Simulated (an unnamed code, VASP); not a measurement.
**Two plane-wave programs on Rb**

```
Rb
1.0
     4.97547    0.00000    0.00000
    -2.48774    4.30889    0.00000
     0.00000    0.00000   16.41718
Rb
4
Direct
  0.00000 0.00000 0.00000
  0.00000 0.00000 0.50000
  0.33333 0.66667 0.25000
  0.66667 0.33333 0.75000
```

Alike in both runs: task single point; functional BLYP; k mesh 8 × 8 × 3; occupations fermi-dirac, width 0.1 eV; no spin polarisation.

|  | VASP | unnamed code |
| --- | --- | --- |
| version | VASP 6.6.1 | unnamed code |
| potentials or method | VASP PAW PBE potentials, release 64 (Rb_sv) | plane waves (420 eV) with PAW, scalar-relativistic |
| plane-wave cutoff (eV) | 520 | 420 |
| valence electrons in the cell | 36 | 36 |

```csv
,VASP,unnamed code,unnamed code less VASP
pressure (GPa),0.2,0.2,-0.01
"traceless stress, the component that is largest in VASP (GPa)",-0.06,-0.06,0.000
```

VASP's potentials were made for PBE, not for BLYP.
